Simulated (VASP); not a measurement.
Wanted: the native input for a VASP 6.6.1 run.

- Task: single point
- Functional: PBE
- Potentials or basis: VASP PAW PBE potentials, release 64 (W_sv, S)
- Cutoff: 520 eV
- k mesh: 4 × 4 × 6
- Occupations: fermi-dirac, width 0.02 eV
- Spin: no spin polarisation
- Dipole correction: no
- Further INCAR settings: ALGO = Normal; EDIFF = 1e-06; NBANDS = 35

The structure of WS2 lies in POSCAR:

```
WS2
1.0
    5.8758882510      0.0000000000      0.0000000000
    0.0000000000      5.8758882510      0.0000000000
    0.0000000000      0.0000000000      3.2293163044
W S
2 4
Direct
    0.0000000000      0.0000000000      0.0000000000
    0.5000000000      0.5000000000      0.5000000000
    0.2862186408      0.2862186408      0.0000000000
    0.2137813592      0.7862186408      0.5000000000
    0.7862186408      0.2137813592      0.5000000000
    0.7137813592      0.7137813592      0.0000000000
```

One way to write it, as run:

INCAR

```
SYSTEM = WS2
PREC     = Accurate       ! precision mode
ENCUT    = 520            ! plane-wave cutoff, eV
EDIFF    = 1E-6           ! SCF threshold, eV
ISMEAR   = -1             ! smearing method
SIGMA    = 0.02           ! smearing width, eV
LREAL    = .FALSE.        ! projectors in reciprocal space
LASPH    = .TRUE.         ! aspherical terms in the spheres
NELM     = 100            ! most SCF steps
ALGO     = Normal         ! electronic algorithm
ISIF     = 2              ! what is computed and relaxed
LWAVE    = .FALSE.        ! write WAVECAR
LCHARG   = .TRUE.         ! write CHGCAR
GGA      = PE             ! functional
LELF     = .TRUE.         ! ELF
LVHAR    = .TRUE.       
NBANDS   = 35             ! bands
```

KPOINTS

```
regular mesh
0
G
  4 4 6
  0 0 0
```

Potentials or basis: VASP PAW PBE potentials, release 64 (W_sv, S).

The run is started by

```sh
$ cat potpaw_PBE.64/W_sv/POTCAR potpaw_PBE.64/S/POTCAR > POTCAR
$ mpirun -np 1 vasp_std > vasp.out
```

It gave:

```yaml
Pressure: 0.0 GPa
Largest_force: 0.003 eV/Å
Band_gap_on_the_k_mesh: zero (bands 26 and 27 overlap by 0.99 eV)
```

Caveat: the structure was generated, so it needn't be the stable form of WS2; spin-orbit coupling is left out, which moves the levels of the heavy elements.

Run time: 51 s on 1 thread of AMD EPYC 9R45 96-Core Processor (Zen 5), on a shared host, peak memory 0.23 GiB.
